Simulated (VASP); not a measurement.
# TlPt (P6/mmm) in VASP: notebook

Runs on TlPt. Level: r2SCAN. Tasks: single point.

Everything below comes from runs of VASP 6.6.1. Logs are shortened: lines on timing, memory, paths and dates and some standing lists are left out, and cuts for length are marked.

## (1) The cell of the first run

The structure is hexagonal, space group P6/mmm (No. 191). The conventional cell has a = 6.695 Å, b = 6.695 Å, c = 3.867 Å, α = 90.00°, β = 90.00°, γ = 120.00°. Within 3.6 Å of Tl (site symmetry mmm) lie 6 Pt at 2.73 to 3.35 Å and 4 Tl at 3.35 Å. Pt (site symmetry 6/mmm) has 6 Tl at 3.35 Å and 14 Pt at 3.87 to 4.32 Å within 4.4 Å. Within 3.6 Å of Pt (site symmetry -6m2) lie 6 Tl at 2.73 Å.

## (2) Single point, r2SCAN (25.02 Å³/atom)

POSCAR reads:

```
TlPt
1.0
    6.6946832823      0.0000000000      0.0000000000
   -3.3473416411      5.7977657927      0.0000000000
    0.0000000000      0.0000000000      3.8668879453
Tl Pt
3 3
Direct
    0.5000000000      0.0000000000      0.0000000000
    0.5000000000      0.5000000000      0.0000000000
    0.0000000000      0.5000000000      0.0000000000
    0.0000000000      0.0000000000      0.0000000000
    0.3333333333      0.6666666667      0.5000000000
    0.6666666667      0.3333333333      0.5000000000
```

INCAR.step1 reads:

```
PREC = Accurate ; ENCUT = 520
ISMEAR = 0 ; SIGMA = 0.05
LREAL = False ; LASPH = True
NELM = 100 ; NBANDS = 44
GGA = PE ; ALGO = Normal
EDIFF = 1E-4 ; LWAVE = True
LCHARG = False
```

INCAR.step2 reads:

```
PREC = Accurate ; ENCUT = 520
EDIFF = 1E-6 ; ISMEAR = 0
SIGMA = 0.05 ; LREAL = False
LASPH = True ; NELM = 100
ALGO = Normal ; ISIF = 2
LWAVE = False ; LCHARG = False
METAGGA = R2SCAN ; LMIXTAU = True
NBANDS = 44 ; ISTART = 1
```

KPOINTS reads:

```
regular mesh
0
Gamma
  6 6 8
```

Potentials or basis: VASP PAW PBE potentials, release 64 (Tl_d, Pt).

The run is started by

```console
$ cat potpaw_PBE.64/Tl_d/POTCAR potpaw_PBE.64/Pt/POTCAR > POTCAR
$ cp INCAR.step1 INCAR
$ mpirun -np 1 vasp_std > vasp.out
$ cp INCAR.step2 INCAR
$ mpirun -np 1 vasp_std > vasp.out
```

OUTCAR:

```text
PREC = Accurate
   ENCUT = 520
   EDIFF = 1E-6
   ISMEAR = 0
   LREAL = False
   LASPH = True
   NELM = 100
   ISIF = 2
   METAGGA = R2SCAN
   ISTART = 1

 ion  position               nearest neighbor table
   1  0.500  0.000  0.000-   5 2.73   6 2.73   5 2.73   6 2.73   2 3.35   2 3.35   3 3.35   3 3.35
                             4 3.35   4 3.35
   2  0.500  0.500  0.000-   5 2.73   6 2.73   5 2.73   6 2.73   1 3.35   1 3.35   4 3.35   4 3.35
                             3 3.35   3 3.35
   3  0.000  0.500  0.000-   5 2.73   6 2.73   5 2.73   6 2.73   4 3.35   4 3.35   1 3.35   1 3.35
                             2 3.35   2 3.35
   4  0.000  0.000  0.000-   3 3.35   3 3.35   2 3.35   2 3.35   1 3.35   1 3.35
   5  0.333  0.667  0.500-   1 2.73   1 2.73   3 2.73   3 2.73   2 2.73   2 2.73
   6  0.667  0.333  0.500-   1 2.73   1 2.73   3 2.73   3 2.73   2 2.73   2 2.73

  LATTYP: Found a hexagonal cell.
 ALAT       =     6.6946832823
 C/A-ratio  =     0.5776058078

  Lattice vectors:

 A1 = (   6.6946832823,   0.0000000000,   0.0000000000)
 A2 = (  -3.3473416411,   5.7977657927,   0.0000000000)
 A3 = (   0.0000000000,   0.0000000000,   3.8668879453)

Analysis of symmetry for initial positions (statically):
=====================================================================
 Subroutine PRICEL returns:
 Original cell was already a primitive cell.

 Routine SETGRP: Setting up the symmetry group for a
 hexagonal supercell.

 Subroutine GETGRP returns: Found 24 space group operations
 (whereof 24 operations were pure point group operations)
 out of a pool of 24 trial point group operations.

The static configuration has the point symmetry D_6h.

Analysis of symmetry for dynamics (positions and initial velocities):
=====================================================================
 Subroutine PRICEL returns:
 Original cell was already a primitive cell.

 Routine SETGRP: Setting up the symmetry group for a
 hexagonal supercell.

 Subroutine GETGRP returns: Found 24 space group operations
 (whereof 24 operations were pure point group operations)
 out of a pool of 24 trial point group operations.

The dynamic configuration has the point symmetry D_6h.

 Subroutine INISYM returns: Found 24 space group operations
 (whereof 24 operations are pure point group operations),
 and found     1 'primitive' translations

----------------------------------------------------------------------------------------

[... 104 lines left out ...]
   IBRION =     -1    ionic relax: 0-MD 1-quasi-New 2-CG
   NFREE  =      0    steps in history (QN), initial steepest desc. (CG)
   ISIF   =      2    stress and relaxation
   ISYM   =      2    0-nonsym 1-usesym 2-fastsym
   POTIM  = 0.5000    time-step for ionic-motion
   TEBEG  =    0.0;   TEEND  =   0.0 temperature during run
   PSTRESS=    0.0 pullay stress
   NELECT =      69.0000    total number of electrons
   NUPDOWN=      -1.0000    fix difference up-down
   EMIN   =  10.00;   EMAX   =-10.00  energy-range for DOS
   EFERMI =   0.00;   METHOD = LEGACY
   ISMEAR =     0;   SIGMA  =   0.05  broadening in eV -4-tet -1-fermi 0-gaus
   EFERMI_NEDOS =   21; number of points for ismear=-14 and -15
   IALGO  =     38    algorithm
   IMIX   =      4    mixing-type and parameters
     AMIX     =   0.40;   BMIX     =  1.00
     AMIX_MAG =   1.60;   BMIX_MAG =  1.00
  volume/ion in A,a.u.               =      25.02       168.81
  Fermi-wavevector in a.u.,A,eV,Ry     =   1.263496  2.387661 21.720631  1.596421
  Thomas-Fermi vector in A             =   2.396850
   LORBIT       =      0    0 simple, 1 ext, 2 COOP (PROOUT), +10 PAW based schemes
   METAGGA = R2SCAN    functional components
   LHFCALC =     F    Hartree Fock is set to
   AEXX    =    0.0000 exact exchange contribution
   IVDW    =     0    specifies the selected vdW correction
   LEPSILON=     F    determine dielectric tensor
   LRPA    =     F    only Hartree local field effects (RPA)
 non-spin polarized calculation
 Gauss-broadening in eV      SIGMA  =   0.05
  energy-cutoff  :      520.00
  volume of cell :      150.09
 maximum number of plane-waves:      4076
 NGX is ok and might be reduce to    50

 number of electron      68.9999975 magnetization

 Free energy of the ion-electron system (eV)
  ---------------------------------------------------
  ext. energy  EPLUGINS =         0.00000000
  ---------------------------------------------------
  free energy    TOTEN  =      -310.97453356 eV

  energy without entropy =     -310.97102876  energy(sigma->0) =     -310.97278116

 E-fermi :   5.7637     XC(G=0): -11.1845

 val. band max:        5.7328695616   @ k =   0.1667   0.1667   0.2500
 cond. band min:       5.7651140101   @ k =   0.1667   0.0000   0.5000
 fundamental gap:      0.0322444485
 Fermi energy:         5.7637229105

 k-point     1 :       0.0000    0.0000    0.0000
  band No.  band energies     occupation
      1      -6.9171      2.00000
      2      -6.4158      2.00000
      3      -6.4158      2.00000
      4      -6.3554      2.00000
      5      -6.3554      2.00000
      6      -6.3528      2.00000
[... 1117 lines left out ...]
     43      11.6143      0.00000
     44      11.7218      0.00000

 [... further k-points ...]

------------------------ aborting loop because EDIFF is reached ----------------------------------------

  FORCE on cell =-STRESS in cart. coord.  units (eV):
  Direction    XX          YY          ZZ          XY          YZ          ZX
  --------------------------------------------------------------------------------------
  -------------------------------------------------------------------------------------
  Total       -1.6784868     -1.6784868     -1.5829364     -0.0000000      0.0000000      0.0000000
  in kB      -17.9174508    -17.9174508    -16.8974727     -0.0000000      0.0000000      0.0000000
  external PRESSURE =     -17.5774581 kB  Pullay stress =       0.0000000 kB

 VOLUME and BASIS-vectors are now :
 -----------------------------------------------------------------------------
  energy-cutoff  :      520.00
  volume of cell :      150.09
      direct lattice vectors                 reciprocal lattice vectors
     6.694683282  0.000000000  0.000000000     0.149372264  0.086240117  0.000000000
    -3.347341641  5.797765793  0.000000000     0.000000000  0.172480234  0.000000000
     0.000000000  0.000000000  3.866887945     0.000000000  0.000000000  0.258605890

 POSITION                                       TOTAL-FORCE (eV/Angst)
 -----------------------------------------------------------------------------------
      3.34734      0.00000      0.00000         0.000000     -0.000000      0.000000
      1.67367      2.89888      0.00000         0.000000     -0.000000      0.000000
     -1.67367      2.89888      0.00000         0.000000     -0.000000      0.000000
      0.00000      0.00000      0.00000         0.000000     -0.000000      0.000000
     -0.00000      3.86518      1.93344         0.000000      0.000000     -0.000000
      3.34734      1.93259      1.93344        -0.000000     -0.000000      0.000000
 -----------------------------------------------------------------------------------
    total drift:                               -0.000000      0.000000     -0.000000

  FREE ENERGIE OF THE ION-ELECTRON SYSTEM (eV)
  ---------------------------------------------------
  free  energy   TOTEN  =      -310.9745335603 eV

  energy  without entropy=     -310.9710287650  energy(sigma->0) =     -310.97278116
```

OUTCAR.step1:

```text
PREC = Accurate
   ENCUT = 520
   ISMEAR = 0
   LREAL = False
   LASPH = True
[... 1368 lines left out ...]
     -1.67367      2.89888      0.00000        -0.000000      0.000000     -0.000000
      0.00000      0.00000      0.00000        -0.000000      0.000000     -0.000000
     -0.00000      3.86518      1.93344         0.000000      0.000000     -0.000000
      3.34734      1.93259      1.93344        -0.000000      0.000000      0.000000
 -----------------------------------------------------------------------------------
    total drift:                               -0.000000      0.000000     -0.000000

  FREE ENERGIE OF THE ION-ELECTRON SYSTEM (eV)
  ---------------------------------------------------
  free  energy   TOTEN  =       -21.7342821625 eV

  energy  without entropy=      -21.7297389829  energy(sigma->0) =      -21.73201057
```

Run time: 17 min. Hardware: 1 thread of Intel Xeon Platinum 8375C at 2.90GHz (Ice Lake), shared host; peak memory 0.4 GiB.

What came out:

* Free energy: -310.9745 eV
* Pressure: -1.8 GPa
* Band gap on the k mesh: zero (an odd number of electrons rules out a gap without spin polarisation)

Levels at points of the mesh, in eV from the Fermi level:
```
           k point  band 30  band 31  band 32  band 33  band 34  band 35  band 36  band 37  band 38  band 39
(0.00, 0.00, 0.00)    -1.29    -0.67    -0.67    -0.48    -0.48    -0.32    -0.19    -0.19     2.40     6.31
(0.50, 0.00, 0.00)    -1.32    -1.27    -0.77    -0.71    -0.67     0.61     1.43     2.91     2.92     4.11
(0.00, 0.00, 0.50)    -0.98    -0.96    -0.96    -0.43     1.02     1.02     1.13     1.13     1.15     1.37
(0.50, 0.00, 0.50)    -1.50    -1.27    -1.20    -0.82    -0.62     0.49     0.75     1.07     2.69     2.91
```

Caveat: the PAW data sets were made with another functional, which shifts forces and pressure a little; spin-orbit coupling is left out, which moves the levels of the heavy elements.

## (3) Single point, r2SCAN (25.74 Å³/atom)

This run uses another cell than the first one, of 25.74 Å³/atom.

POSCAR, as its differences from that of step 2:

```diff
@@ -2,5 +2,5 @@
 1.0
-    6.6946832823      0.0000000000      0.0000000000
-   -3.3473416411      5.7977657927      0.0000000000
-    0.0000000000      0.0000000000      3.8668879453
+    6.9912181300      0.0000000000      0.0000000000
+   -3.4956090650      6.0545725039      0.0000000000
+    0.0000000000      0.0000000000      3.6480971249
 Tl Pt
```

INCAR.step1 reads:

```
SYSTEM = TlPt
ALGO = Normal ; EDIFF = 1E-4
ENCUT = 520 ; GGA = PE
ISMEAR = 0 ; LASPH = .True.
LCHARG = .False. ; LREAL = .False.
LWAVE = .True. ; NBANDS = 44
NELM = 60 ; PREC = Accurate
SIGMA = 0.05
```

INCAR.step2 reads:

```
SYSTEM = TlPt
ALGO = Normal ; EDIFF = 1E-6
ENCUT = 520 ; ISIF = 2
ISMEAR = 0 ; ISTART = 1
LASPH = .True. ; LCHARG = .False.
LMIXTAU = .True. ; LREAL = .False.
LWAVE = .False. ; METAGGA = R2SCAN
NBANDS = 44 ; NELM = 60
PREC = Accurate ; SIGMA = 0.05
```

KPOINTS reads:

```
k-points
0
Gamma
  6 6 8
  0 0 0
```

Potentials or basis: VASP PAW PBE potentials, release 64 (Tl_d, Pt).

The run is started by

```console
$ cat potpaw_PBE.64/Tl_d/POTCAR potpaw_PBE.64/Pt/POTCAR > POTCAR
$ cp INCAR.step1 INCAR
$ mpirun -np 1 vasp_std > vasp.out
$ cp INCAR.step2 INCAR
$ mpirun -np 1 vasp_std > vasp.out
```

OUTCAR:

```text
SYSTEM = TlPt
   EDIFF = 1E-6
   ENCUT = 520
   ISIF = 2
   ISMEAR = 0
   ISTART = 1
   LASPH = .True.
   LREAL = .False.
   METAGGA = R2SCAN
   NELM = 60
   PREC = Accurate

 ion  position               nearest neighbor table
   1  0.500  0.000  0.000-   5 2.72   6 2.72   5 2.72   6 2.72   2 3.50   3 3.50   2 3.50   3 3.50
                             4 3.50   4 3.50
   2  0.500  0.500  0.000-   5 2.72   6 2.72   5 2.72   6 2.72   1 3.50   4 3.50   1 3.50   4 3.50
                             3 3.50   3 3.50
   3  0.000  0.500  0.000-   5 2.72   6 2.72   5 2.72   6 2.72   1 3.50   4 3.50   4 3.50   1 3.50
                             2 3.50   2 3.50
   4  0.000  0.000  0.000-   2 3.50   3 3.50   3 3.50   2 3.50   1 3.50   1 3.50
   5  0.333  0.667  0.500-   1 2.72   1 2.72   3 2.72   3 2.72   2 2.72   2 2.72
   6  0.667  0.333  0.500-   1 2.72   1 2.72   3 2.72   3 2.72   2 2.72   2 2.72

  LATTYP: Found a hexagonal cell.
 ALAT       =     6.9912181300
 C/A-ratio  =     0.5218113721

  Lattice vectors:

 A1 = (   6.9912181300,   0.0000000000,   0.0000000000)
 A2 = (  -3.4956090650,   6.0545725039,   0.0000000000)
 A3 = (   0.0000000000,   0.0000000000,   3.6480971249)

[... 187 lines left out ...]
 fundamental gap:      0.0721367540
 Fermi energy:         5.5093646328

 k-point     1 :       0.0000    0.0000    0.0000
  band No.  band energies     occupation
      1      -7.0931      2.00000
      2      -6.6473      2.00000
      3      -6.6473      2.00000
      4      -6.6450      2.00000
      5      -6.6450      2.00000
      6      -6.6272      2.00000
[... 1117 lines left out ...]
     43      11.0713      0.00000
     44      11.1436      0.00000

 [... further k-points ...]

------------------------ aborting loop because EDIFF is reached ----------------------------------------

  FORCE on cell =-STRESS in cart. coord.  units (eV):
  Direction    XX          YY          ZZ          XY          YZ          ZX
  --------------------------------------------------------------------------------------
  -------------------------------------------------------------------------------------
  Total       -1.6941642     -1.6941642     -1.7488066      0.0000000     -0.0000000      0.0000000
  in kB      -17.5777532    -17.5777532    -18.1446931      0.0000000     -0.0000000      0.0000000
  external PRESSURE =     -17.7667332 kB  Pullay stress =       0.0000000 kB

 VOLUME and BASIS-vectors are now :
 -----------------------------------------------------------------------------
  energy-cutoff  :      520.00
  volume of cell :      154.42
      direct lattice vectors                 reciprocal lattice vectors
     6.991218130  0.000000000  0.000000000     0.143036590  0.082582214  0.000000000
    -3.495609065  6.054572504  0.000000000     0.000000000  0.165164427  0.000000000
     0.000000000  0.000000000  3.648097125     0.000000000  0.000000000  0.274115509

 POSITION                                       TOTAL-FORCE (eV/Angst)
 -----------------------------------------------------------------------------------
      3.49561      0.00000      0.00000        -0.000000      0.000000      0.000000
      1.74780      3.02729      0.00000        -0.000000      0.000000      0.000000
     -1.74780      3.02729      0.00000        -0.000000      0.000000      0.000000
      0.00000      0.00000      0.00000        -0.000000      0.000000      0.000000
     -0.00000      4.03638      1.82405        -0.000000      0.000000     -0.000000
      3.49561      2.01819      1.82405         0.000000      0.000000      0.000000
 -----------------------------------------------------------------------------------
    total drift:                                0.000000     -0.000000      0.000000

  FREE ENERGIE OF THE ION-ELECTRON SYSTEM (eV)
  ---------------------------------------------------
  free  energy   TOTEN  =      -310.9247232060 eV

  energy  without entropy=     -310.9216086361  energy(sigma->0) =     -310.92316592
```

OSZICAR.step1:

```text
N       E                     dE             d eps       ncg     rms          rms(c)
DAV:   1     0.425513989134E+03    0.42551E+03   -0.35206E+04  3088   0.145E+03
DAV:   2    -0.734868928797E+01   -0.43286E+03   -0.41651E+03  3396   0.336E+02
DAV:   3    -0.220354406488E+02   -0.14687E+02   -0.14388E+02  3408   0.543E+01
DAV:   4    -0.222337468543E+02   -0.19831E+00   -0.19788E+00  3564   0.619E+00
DAV:   5    -0.222366893907E+02   -0.29425E-02   -0.29421E-02  3352   0.745E-01    0.145E+01
DAV:   6    -0.218925673509E+02    0.34412E+00   -0.15602E+00  3248   0.640E+00    0.101E+01
DAV:   7    -0.220459519023E+02   -0.15338E+00   -0.22243E+00  3192   0.563E+00    0.622E+00
DAV:   8    -0.217091512804E+02    0.33680E+00   -0.80629E-01  3236   0.428E+00    0.128E+00
DAV:   9    -0.217019409010E+02    0.72104E-02   -0.12524E-01  3260   0.144E+00    0.536E-01
DAV:  10    -0.216981601205E+02    0.37808E-02   -0.24362E-02  3228   0.619E-01    0.141E-01
DAV:  11    -0.216978349375E+02    0.32518E-03   -0.19452E-03  2644   0.138E-01    0.610E-02
DAV:  12    -0.216978342008E+02    0.73671E-06   -0.11553E-04  1772   0.422E-02
   1 F= -.21697834E+02 E0= -.21696087E+02  d E =-.349390E-02
```

It took 18 min on 1 thread of Intel Xeon Platinum 8375C at 2.90GHz (Ice Lake), shared host; peak memory 0.42 GiB.

What came out:

- Free energy: -310.9247 eV
- Pressure: -1.8 GPa
- Band gap on the k mesh: zero (an odd number of electrons rules out a gap without spin polarisation)

Levels at points of the mesh, in eV from the Fermi level:
| k point | band 32 | band 33 | band 34 | band 35 | band 36 | band 37 |
| --- | --- | --- | --- | --- | --- | --- |
| (0.00, 0.00, 0.00) | -0.47 | -0.47 | -0.46 | -0.46 | -0.39 | -0.39 |
| (0.50, 0.00, 0.00) | -0.70 | -0.49 | -0.47 | 0.16 | 0.80 | 2.21 |
| (0.00, 0.00, 0.50) | -0.77 | -0.36 | 0.73 | 0.73 | 0.99 | 0.99 |
| (0.50, 0.00, 0.50) | -0.92 | -0.84 | -0.51 | 0.72 | 0.83 | 0.96 |

Caveat: the PAW data sets were made with another functional, which shifts forces and pressure a little; spin-orbit coupling is left out, which moves the levels of the heavy elements.

The gap in the log of VASP goes by the Fermi energy; the results here count the filled bands.